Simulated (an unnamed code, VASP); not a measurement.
# One calculation of Cu, two programs

File INCAR:

```
SYSTEM = Cu
PREC = Accurate
ENCUT = 520
EDIFF = 1E-6
ISMEAR = -1
SIGMA = 0.1
LREAL = .False.
LASPH = .True.
NELM = 60
ALGO = Normal
ISIF = 2
LWAVE = .False.
LCHARG = .False.
GGA = CA
NBANDS = 24
```

KPOINTS

```
Automatic mesh
0
Gamma
  10 10 15
  0 0 0
```

POSCAR

```
Cu
1.0
    3.9984259746      0.0000000000      0.0000000000
   -1.9992129873      3.4627384691      0.0000000000
    0.0000000000      0.0000000000      2.4003998116
Cu
3
Direct
    1.0000000000      1.0000000000      0.0000000000
    0.3333333333      0.6666666667      0.5000000000
    0.6666666667      0.3333333333      0.5000000000
```

Input for the unnamed code:

```yaml
crystal:
  lattice:
    - [3.9984259746, 0.0, 0.0]
    - [-1.9992129873, 3.4627384691, 0.0]
    - [0.0, 0.0, 2.4003998116]
  atoms:
    - { symbol: Cu, position: [1.0, 1.0, 0.0] }
    - { symbol: Cu, position: [0.3333333333, 0.6666666667, 0.5] }
    - { symbol: Cu, position: [0.6666666667, 0.3333333333, 0.5] }
hamiltonian:
  xc: lda
  pseudopotentials:
    kind: paw
    paw:
      Cu: "pseudopotentials/Cu.paw"
basis:
  ecutwfc: 420
  fft_grid_basis: typed
kpoints:
  mp_grid: { grid: [10, 10, 15], shift: [0, 0, 0] }
magnetization:
  spin_polarized: false
scf:
  occupations: { method: fermi_dirac, width: 0.1 }
  lower_state_search: "off"
output:
  stress: true
```

Alike in both runs: task single point; functional LDA; k mesh 10 × 10 × 15; occupations fermi-dirac, width 0.1 eV; no spin polarisation.

```csv
,VASP,unnamed code
version,VASP 6.6.1,unnamed code
potentials or method,"VASP PAW LDA potentials, release 64 (Cu), cutoff 520 eV","plane waves (420 eV) with PAW, scalar-relativistic"
valence electrons in the cell,33,57
```

The unnamed code gave:

```
pressure (GPa)                                                : 0.0
traceless stress, the component that is largest in VASP (GPa) : 0.01
```

**Question.** Estimate VASP's values.

**Answer.** Pressure (GPa): 1.2; traceless stress, the component that is largest in VASP (GPa): -0.07.

LDA's correlation is that of Perdew and Zunger in VASP and of Perdew and Wang (1992) in the unnamed code. VASP's potentials hold 33 valence electrons a cell and the unnamed code's 57, so a difference there can come from the potentials and not from the codes.

How long it took:

|  | unnamed code | VASP |
| --- | --- | --- |
| wall time | 2.5 s | not given |
| run on | 2 threads | 1 core |
| processor | Arm Neoverse V2 | Intel Xeon 6975P-C (Granite Rapids) |
| launch command | not recorded | `mpirun -np 1 vasp_std > vasp.out` |

Each time is that of a single run on a host shared with other jobs, which can slow it. A run may also have computed things that aren't shown. The unnamed code was a development build. These times show the scale of the cost.
